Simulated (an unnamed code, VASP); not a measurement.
## Ge in VASP and in the unnamed code

```xyz
2
Lattice="0.0000 -2.0984 -2.0984 0.0000 2.0984 -2.0984 4.1967 0.0000 0.0000" Properties=species:S:1:pos:R:3 pbc="T T T"
Ge    2.3019   -0.1270   -2.2039
Ge    3.9932   -1.9714   -1.9928
```

Alike in both runs: task single point; functional PBE-based screened hybrid with a share of 0.25 of exact exchange and HFSCREEN = 0.6; k mesh 5 × 5 × 3; occupations fermi-dirac, width 0.05 eV; no spin polarisation.

```csv
,VASP,unnamed code
version,VASP 6.6.1,unnamed code
potentials or method,"VASP PAW PBE potentials, release 64 (Ge_d)",unnamed-code PAW
plane-wave cutoff (eV),520,420
valence electrons in the cell,28,28
```

The unnamed code gave:

* gap on the k mesh at the Fermi level (eV): none
* pressure (GPa): 7.9
* traceless stress, the component that is largest in VASP (GPa): -4.51
* rms of the force components (eV/Å): 0.841

Problem. Estimate VASP's values.

Solution. gap on the k mesh at the Fermi level (eV): none; pressure (GPa): 8.2; traceless stress, the component that is largest in VASP (GPa): -4.52; rms of the force components (eV/Å): 0.849.

VASP's potentials were made for PBE, not for PBE-based screened hybrid. Atom by atom the forces differ by 0.008 eV/Å (rms over components). A gap of «none» marks a metal or a gap that the smearing closes.

The k mesh is coarse, so the values compare programs but aren't converged.

Cost of the runs:

- unnamed code: 23 s of wall time on 1 NVIDIA H100 GPU, with 2 threads of an AMD EPYC 7R13 (Zen 3).

Each time is that of a single run on a shared host, so it is rough. A time includes anything else that the run computed. The unnamed code was a development build. These times show the scale of the cost.
